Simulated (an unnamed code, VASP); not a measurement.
## Two plane-wave programs on YW3

Contents of INCAR:

```
ALGO = Fast ; EDIFF = 1E-7
ENCUT = 520 ; GGA = PE
ISIF = 2 ; ISMEAR = 0
LASPH = T ; LCHARG = T
LELF = T ; LREAL = F
LVHAR = T ; LWAVE = F
NBANDS = 34 ; NELM = 100
PREC = Accurate ; SIGMA = 0.1
```

File KPOINTS:

```
k-points
0
Gamma
  4 4 4
```

The input POSCAR:

```
YW3
1.0
    4.1641931850      0.0000000000      0.0000000000
    0.0000000000      4.1641931850      0.0000000000
    0.0000000000      0.0000000000      4.1213910912
Y W
1 3
Direct
    0.0000000000      0.0000000000      0.0000000000
    0.0000000000      0.5000000000      0.5000000000
    0.5000000000      0.0000000000      0.5000000000
    0.5000000000      0.5000000000      0.0000000000
```

Input for the unnamed code:

```yaml
crystal:
  lattice:
    - [4.164193185, 0.0, 0.0]
    - [0.0, 4.164193185, 0.0]
    - [0.0, 0.0, 4.1213910912]
  atoms:
    - { symbol: "Y", position: [0.0, 0.0, 0.0] }
    - { symbol: W, position: [0.0, 0.5, 0.5] }
    - { symbol: W, position: [0.5, 0.0, 0.5] }
    - { symbol: W, position: [0.5, 0.5, 0.0] }
basis:
  ecutwfc: 420
kpoints:
  mp_grid: { grid: [4, 4, 4] }
hamiltonian:
  xc: pbe
scf:
  occupations: { method: gaussian, width: 0.1 }
  lower_state_search: "off"
output:
  forces: true
  stress: true
  eigenvalues: true
```

Alike in both runs: task single point; functional PBE; k mesh 4 × 4 × 4; occupations gaussian, width 0.1 eV; no spin polarisation.

|  | VASP | unnamed code |
| --- | --- | --- |
| version | VASP 6.6.1 | unnamed code |
| potentials or method | VASP PAW PBE potentials, release 64 (Y_sv, W_sv) | scalar-relativistic, plane waves, PAW |
| plane-wave cutoff (eV) | 520 | 420 |
| valence electrons in the cell | 53 | 53 |

The unnamed code gave:

| Quantity | Value |
| --- | --- |
| gap on the k mesh at the Fermi level (eV) | none |
| pressure (GPa) | 8.6 |
| traceless stress, the component that is largest in VASP (GPa) | -1.22 |

Q: What did VASP give for the same quantities?

A: gap on the k mesh at the Fermi level (eV): none; pressure (GPa): 8.7; traceless stress, the component that is largest in VASP (GPa): -1.23.

A gap of «none» marks a metal or a gap that the smearing closes.

The k mesh is coarse, so the values compare programs but aren't converged. Neither program's run includes spin-orbit coupling.

Run times:

|  | unnamed code | VASP |
| --- | --- | --- |
| wall time | 1.7 s | not given |
| run on | 1 thread | 1 core |
| processor | Arm Neoverse V2 | Intel Xeon Platinum 8488C (Sapphire Rapids) |
| launch command | `dft run input.yaml --threads 1 --pin off --max-ram 2560MiB --backend cpu --events-out ev --progress --plain --runs-dir out` | `mpirun -np 1 vasp_std > vasp.out` |

Each time is that of a single run on a host shared with other jobs, which can slow it. A run may also have computed things that aren't shown. The unnamed code was a development build.
